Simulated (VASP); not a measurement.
# Ga2S in VASP: a series of runs, part 3 of 3

VASP 6.6.1. The steps go on from the part before.

## (6) Single point, PBE

This run uses another cell than the first one, of 20.09 Å³/atom.

Contents of INCAR:

```
SYSTEM = Ga2S
PREC = Accurate
ENCUT = 520
EDIFF = 1E-6
ISMEAR = 0
SIGMA = 0.1
LREAL = .False.
LASPH = .True.
NELM = 60
ALGO = Normal
ISIF = 2
LWAVE = .False.
LCHARG = .False.
GGA = PE
NBANDS = 23
```

Contents of KPOINTS:

```
Automatic mesh
0
Gamma
  10 10 8
  0 0 0
```

Contents of POSCAR:

```
Ga2S
1.0
    3.2450853703     -1.8737388479      0.0068621815
    3.2450853703      1.8737388479      0.0068621815
   -0.0104962183      0.0000000000      4.9550990201
Ga S
2 1
Direct
    0.3333382208      0.3333382208      0.6873578644
    0.6666617792      0.6666617792      0.3126421356
    0.0000000000      0.0000000000      0.0000000000
```

Potentials or basis: VASP PAW PBE potentials, release 64 (Ga_d, S).

Started as:

```
cat potpaw_PBE.64/Ga_d/POTCAR potpaw_PBE.64/S/POTCAR > POTCAR
mpirun -np 1 vasp_std > vasp.out
```

OUTCAR:

```text
SYSTEM = Ga2S
   PREC = Accurate
   ENCUT = 520
   EDIFF = 1E-6
   ISMEAR = 0
   LREAL = .False.
   LASPH = .True.
   NELM = 60
   ISIF = 2
   GGA = PE

 ion  position               nearest neighbor table
   1  0.333  0.333  0.687-   3 2.66   3 2.66   3 2.66   2 2.85   2 2.85   2 2.85
   2  0.667  0.667  0.313-   3 2.66   3 2.66   3 2.66   1 2.85   1 2.85   1 2.85
   3  0.000  0.000  0.000-   1 2.66   2 2.66   2 2.66   2 2.66   1 2.66   1 2.66

  LATTYP: Found a base centered orthorhombic cell.
 ALAT       =     3.7474776958
 B/A-ratio  =     1.7318809553
 C/A-ratio  =     1.3222520690

  Lattice vectors:

 A1 = (  -3.2450853703,  -1.8737388479,  -0.0068621815)
 A2 = (   3.2450853703,  -1.8737388479,   0.0068621815)
 A3 = (  -0.0104962183,   0.0000000000,   4.9550990201)

Analysis of symmetry for initial positions (statically):
=====================================================================
 Subroutine PRICEL returns:
 Original cell was already a primitive cell.

 Routine SETGRP: Setting up the symmetry group for a
 base centered orthorhombic supercell.

 Subroutine GETGRP returns: Found  4 space group operations
 (whereof  4 operations were pure point group operations)
 out of a pool of  8 trial point group operations.

The static configuration has the point symmetry C_2h.

Analysis of symmetry for dynamics (positions and initial velocities):
=====================================================================
 Subroutine PRICEL returns:
 Original cell was already a primitive cell.

 Routine SETGRP: Setting up the symmetry group for a
 base centered orthorhombic supercell.

 Subroutine GETGRP returns: Found  4 space group operations
 (whereof  4 operations were pure point group operations)
 out of a pool of  8 trial point group operations.

The dynamic configuration has the point symmetry C_2h.

 Subroutine INISYM returns: Found  4 space group operations
 (whereof  4 operations are pure point group operations),
[... 115 lines left out ...]
   IALGO  =     38    algorithm
   IMIX   =      4    mixing-type and parameters
     AMIX     =   0.40;   BMIX     =  1.00
     AMIX_MAG =   1.60;   BMIX_MAG =  1.00
  volume/ion in A,a.u.               =      20.09       135.55
  Fermi-wavevector in a.u.,A,eV,Ry     =   1.325720  2.505247 23.912680  1.757532
  Thomas-Fermi vector in A             =   2.455160
   LORBIT       =      0    0 simple, 1 ext, 2 COOP (PROOUT), +10 PAW based schemes
   GGA     = PE    functional components
   LHFCALC =     F    Hartree Fock is set to
   AEXX    =    0.0000 exact exchange contribution
   IVDW    =     0    specifies the selected vdW correction
   LEPSILON=     F    determine dielectric tensor
   LRPA    =     F    only Hartree local field effects (RPA)
 non-spin polarized calculation
 Gauss-broadening in eV      SIGMA  =   0.10
  energy-cutoff  :      520.00
  volume of cell :       60.26
 maximum number of plane-waves:      1644
   NGX = 13   NGY = 13   NGZ = 19

 number of electron      32.0000002 magnetization

 Free energy of the ion-electron system (eV)
  ---------------------------------------------------
  ext. energy  EPLUGINS =         0.00000000
  ---------------------------------------------------
  free energy    TOTEN  =       -10.69519316 eV

  energy without entropy =      -10.69232601  energy(sigma->0) =      -10.69375958

 E-fermi :   5.3621     XC(G=0): -10.2935

 val. band max:        5.3286524495   @ k =  -0.3000   0.3000   0.1250
 cond. band min:       5.5030723636   @ k =  -0.4000   0.3000   0.0000
 fundamental gap:      0.1744199141
 Fermi energy:         5.3620586025

 k-point     1 :       0.0000    0.0000    0.0000
  band No.  band energies     occupation
      1      -9.8182      2.00000
      2      -9.8182      2.00000
      3      -9.7621      2.00000
      4      -9.7454      2.00000
      5      -9.7454      2.00000
      6      -9.6478      2.00000
[... 613 lines left out ...]
     22      12.2335      0.00000
     23      12.4849      0.00000

 [... further k-points ...]

------------------------ aborting loop because EDIFF is reached ----------------------------------------

  FORCE on cell =-STRESS in cart. coord.  units (eV):
  Direction    XX          YY          ZZ          XY          YZ          ZX
  --------------------------------------------------------------------------------------
  -------------------------------------------------------------------------------------
  Total        0.0177138      0.0151299      0.0312844      0.0000000      0.0000000     -0.0005812
  in kB        0.4709812      0.4022783      0.8317990      0.0000000      0.0000000     -0.0154538
  external PRESSURE =       0.5683528 kB  Pullay stress =       0.0000000 kB

 VOLUME and BASIS-vectors are now :
 -----------------------------------------------------------------------------
  energy-cutoff  :      520.00
  volume of cell :       60.26
      direct lattice vectors                 reciprocal lattice vectors
     3.245085370 -1.873738848  0.006862181     0.154078461 -0.266846151  0.000326379
     3.245085370  1.873738848  0.006862181     0.154078461  0.266846151  0.000326379
    -0.010496218  0.000000000  4.955099020    -0.000426758  0.000000000  0.201811410

 POSITION                                       TOTAL-FORCE (eV/Angst)
 -----------------------------------------------------------------------------------
      2.15621      0.00000      3.41050        -0.000213     -0.000000     -0.007693
      4.32347      0.00000      1.55832         0.000213     -0.000000      0.007693
      0.00000      0.00000      0.00000         0.000000      0.000000      0.000000
 -----------------------------------------------------------------------------------
    total drift:                               -0.000000     -0.000000     -0.000000

  FREE ENERGIE OF THE ION-ELECTRON SYSTEM (eV)
  ---------------------------------------------------
  free  energy   TOTEN  =       -10.6951931571 eV

  energy  without entropy=      -10.6923260068  energy(sigma->0) =      -10.69375958
```

OSZICAR:

```text
N       E                     dE             d eps       ncg     rms          rms(c)
DAV:   1     0.199649817206E+03    0.19965E+03   -0.15357E+04 10740   0.226E+03
DAV:   2     0.110338606793E+02   -0.18862E+03   -0.17854E+03 11167   0.450E+02
DAV:   3    -0.102431598974E+02   -0.21277E+02   -0.20703E+02 12913   0.113E+02
DAV:   4    -0.108968517946E+02   -0.65369E+00   -0.65215E+00 12032   0.212E+01
DAV:   5    -0.109134170446E+02   -0.16565E-01   -0.16561E-01 13304   0.312E+00    0.687E+00
DAV:   6    -0.107003765089E+02    0.21304E+00   -0.26937E-01 15559   0.950E+00    0.424E+00
DAV:   7    -0.106940321459E+02    0.63444E-02   -0.13333E-01 13063   0.228E+00    0.149E+00
DAV:   8    -0.106950385283E+02   -0.10064E-02   -0.11559E-02 12570   0.120E+00    0.266E-01
DAV:   9    -0.106951730100E+02   -0.13448E-03   -0.19107E-03 13587   0.497E-01    0.143E-01
DAV:  10    -0.106951559180E+02    0.17092E-04   -0.22977E-04 12248   0.127E-01    0.339E-02
DAV:  11    -0.106951943338E+02   -0.38416E-04   -0.54917E-05 15348   0.626E-02    0.375E-02
DAV:  12    -0.106951929958E+02    0.13380E-05   -0.72391E-06 12696   0.248E-02    0.125E-02
DAV:  13    -0.106951931571E+02   -0.16136E-06   -0.12630E-06  8785   0.663E-03
   1 F= -.10695193E+02 E0= -.10693760E+02  d E =-.286715E-02
```

Run time: 4.2 min. Hardware: 1 thread of Intel Xeon Platinum 8259CL at 2.50GHz (Skylake/Cascade Lake), shared host; peak memory 0.37 GiB.

Results:

| Item | Value |
| --- | --- |
| Free energy | -10.6952 eV |
| Pressure | 0.1 GPa |
| Largest force | 0.008 eV/Å |
| Band gap on the k mesh | zero (bands 16 and 17 overlap by 2.31 eV) |

Forces on the atoms (eV/Å):
```
Ga   0.000  0.000 -0.008
Ga   0.000  0.000  0.008
S    0.000  0.000  0.000
```

## (7) Single point, PBE

Contents of INCAR:

```
ALGO     = Normal         # electronic algorithm
EDIFF    = 1E-6           # SCF threshold, eV
ENCUT    = 520            # plane-wave cutoff, eV
GGA      = PE             # functional
ISIF     = 2              # what is computed and relaxed
ISMEAR   = 0              # smearing method
LASPH    = True           # aspherical terms in the spheres
LCHARG   = False          # write CHGCAR
LREAL    = False          # projectors in reciprocal space
LWAVE    = False          # write WAVECAR
NBANDS   = 23             # bands
NELM     = 60             # most SCF steps
PREC     = Accurate       # precision mode
SIGMA    = 0.15           # smearing width, eV
```

Contents of KPOINTS:

```
k-points
0
Gamma
  4 4 3
```

Contents of POSCAR:

```
Ga2S
1.0
    3.2850303256     -1.9203522906      0.0105706656
    3.2850303256      1.9203522906      0.0105706656
    0.0053937385      0.0000000000      4.7423848607
Ga S
2 1
Direct
    0.3257419703      0.3257419703      0.3115503735
    0.6742580297      0.6742580297      0.6884496265
    0.0000000000      0.0000000000      0.0000000000
```

Potentials or basis: VASP PAW PBE potentials, release 64 (Ga_d, S).

Started as:

```
cat potpaw_PBE.64/Ga_d/POTCAR potpaw_PBE.64/S/POTCAR > POTCAR
mpirun -np 1 vasp_std > vasp.out
```

OUTCAR:

```text
EDIFF = 1E-6
   ENCUT = 520
   GGA = PE
   ISIF = 2
   ISMEAR = 0
   LASPH = True
   LREAL = False
   NELM = 60
   PREC = Accurate

 ion  position               nearest neighbor table
   1  0.326  0.326  0.312-   3 2.61   3 2.68   3 2.68   2 2.80   2 2.80   2 2.91
   2  0.674  0.674  0.688-   3 2.61   3 2.68   3 2.68   1 2.80   1 2.80   1 2.91
   3  0.000  0.000  0.000-   1 2.61   2 2.61   2 2.68   2 2.68   1 2.68   1 2.68
[... 631 lines left out ...]

  FORCE on cell =-STRESS in cart. coord.  units (eV):
  Direction    XX          YY          ZZ          XY          YZ          ZX
  --------------------------------------------------------------------------------------
  -------------------------------------------------------------------------------------
  Total        0.1791272     -0.0029848      0.1162188      0.0000000      0.0000000      0.0900094
  in kB        4.7965236     -0.0799252      3.1120124      0.0000000      0.0000000      2.4101997
  external PRESSURE =       2.6095370 kB  Pullay stress =       0.0000000 kB

 VOLUME and BASIS-vectors are now :
 -----------------------------------------------------------------------------
  energy-cutoff  :      520.00
  volume of cell :       59.83
      direct lattice vectors                 reciprocal lattice vectors
     3.285030326 -1.920352291  0.010570666     0.152206153 -0.260368893 -0.000173111
     3.285030326  1.920352291  0.010570666     0.152206153  0.260368893 -0.000173111
     0.005393739  0.000000000  4.742384861    -0.000678528  0.000000000  0.210865143

 POSITION                                       TOTAL-FORCE (eV/Angst)
 -----------------------------------------------------------------------------------
      2.14182      0.00000      1.48438         0.053597      0.000000      0.014594
      4.43363      0.00000      3.27915        -0.053597      0.000000     -0.014594
      0.00000      0.00000      0.00000        -0.000000     -0.000000      0.000000
 -----------------------------------------------------------------------------------
    total drift:                                0.000000      0.000000     -0.000000

  FREE ENERGIE OF THE ION-ELECTRON SYSTEM (eV)
  ---------------------------------------------------
  free  energy   TOTEN  =       -10.7769954907 eV

  energy  without entropy=      -10.7708694130  energy(sigma->0) =      -10.77393245
```

stdout:

```text
POSCAR found type information on POSCAR GaS
 POSCAR found :  2 types and       3 ions
 scaLAPACK will be used
 LDA part: xc-table for (Slater+PW92), standard interpolation
 POSCAR, INCAR and KPOINTS ok, starting setup
 FFT: planning ... GRIDC
 FFT: planning ... GRID_SOFT
 FFT: planning ... GRID
 WAVECAR not read
 entering main loop
```

Run time: 14 s. Hardware: 1 thread of AMD EPYC 9R45 (Zen 5), shared host; peak memory 0.14 GiB.

Results:

* Free energy: -10.7770 eV
* Pressure: 0.3 GPa
* Largest force: 0.056 eV/Å
* Band gap on the k mesh: zero (bands 16 and 17 overlap by 1.71 eV)

Forces in eV/Å, atoms in the order of the input:
```
Ga   0.054  0.000  0.015
Ga  -0.054  0.000 -0.015
S    0.000  0.000  0.000
```

Levels at points of the mesh, in eV from the Fermi level:
```tsv
k point	band 13	band 14	band 15	band 16	band 17	band 18	band 19	band 20
(0.00, 0.00, 0.00)	-6.32	-3.09	-2.99	0.68	1.73	2.09	2.11	6.24
(0.50, 0.00, 0.00)	-4.46	-4.41	-4.17	-2.65	-0.97	2.80	3.22	4.41
(0.50, 0.50, 0.00)	-4.32	-4.25	-4.24	-2.80	-1.04	2.94	3.02	4.41
```

Caveat: the k points lie up to 0.47 Å⁻¹ apart, too coarse for converged energies and pressures of a metal.

## (8) Overview

```csv
task,cell,k mesh,cutoff (eV),smearing,gap on the mesh (eV),pressure (GPa),largest force (eV/Å)
single point,"a = 3.805, b = 3.805, c = 4.742 Å, angles 89.8, 89.8, 60.6°, 3 atoms, atomic positions A",4 × 4 × 3,520,gaussian 0.15 eV,none,0.3,0.06
relaxation of cell and atoms,"relaxed from a = 3.684, b = 3.684, c = 4.568 Å, angles 90.1, 90.1, 60.3°, 3 atoms, atomic positions B",4 × 4 × 3,600,gaussian 0.15 eV,none,-0.4,0.07
single point,"a = 3.760, b = 4.984, c = 6.413 Å, angles 89.7, 90.0, 90.0°, 6 atoms, atomic positions C",6 × 4 × 4,520,gaussian 0.2 eV,none,0.1,0.01
single point,"a = 3.747, b = 4.955, c = 6.491 Å, 6 atoms, atomic positions D",6 × 4 × 4,520,gaussian 0.2 eV,none,0.1,0.02
single point,"a = 3.747, b = 3.747, c = 4.955 Å, angles 90.0, 90.0, 60.0°, 3 atoms, atomic positions E",10 × 10 × 8,520,gaussian 0.1 eV,none,0.1,0.01
```

Alike in all rows: level PBE; potentials or basis VASP PAW PBE potentials, release 64 (Ga_d, S); no spin polarisation.

Caveats: some runs use coarse meshes; the relaxation stopped at a loose force limit of 0.08 eV/Å, so its end isn't a converged minimum (at least some runs).

Absolute energies hang on the potentials; compare differences alone.

The gap in the log of VASP goes by the Fermi energy; the results here count the filled bands.